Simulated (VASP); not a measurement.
Here is a VASP 6.6.1 calculation.

The input INCAR:

```
ALGO = Normal
EDIFF = 1E-6
ENCUT = 600
GGA = PS
GGA_COMPAT = False
ISIF = 2
ISMEAR = 0
LASPH = True
LCHARG = False
LREAL = False
LWAVE = False
NBANDS = 11
NELM = 120
PREC = Accurate
SIGMA = 0.02
```

File KPOINTS:

```
k-points
0
Gamma
  9 9 9
```

POSCAR

```
BeS
1.0
    3.3713973126      0.0000000000      0.0000000000
   -1.6856986563      2.9197157189      0.0000000000
    1.6856986563     -0.9732385730      2.8425797931
Be S
1 1
Direct
    0.0000000000      0.0000000000      0.0000000000
    0.7500000000      0.2500000000      0.7500000000
```

Potentials or basis: VASP PAW PBE potentials, release 64 (Be, S).

The run is started by

```sh
$ cat potpaw_PBE.64/Be/POTCAR potpaw_PBE.64/S/POTCAR > POTCAR
$ mpirun -np 1 vasp_std > vasp.out
```

Question: What does it give for the largest force?

Answer: 0.170 eV/Å.

Question: What does it give for the pressure?

Answer: 1.5 GPa.

Forces in eV/Å, atoms in the order of the input:
```
Be   0.000  0.000  0.170
S    0.000  0.000 -0.170
```

Caveat: the PAW data sets were made with another functional, which shifts forces and pressure a little.

The PBEsol single point behind this (2 atoms in its input) took 25 s on one MPI rank of Intel Xeon Platinum 8375C (Ice Lake). The host was shared with other jobs.
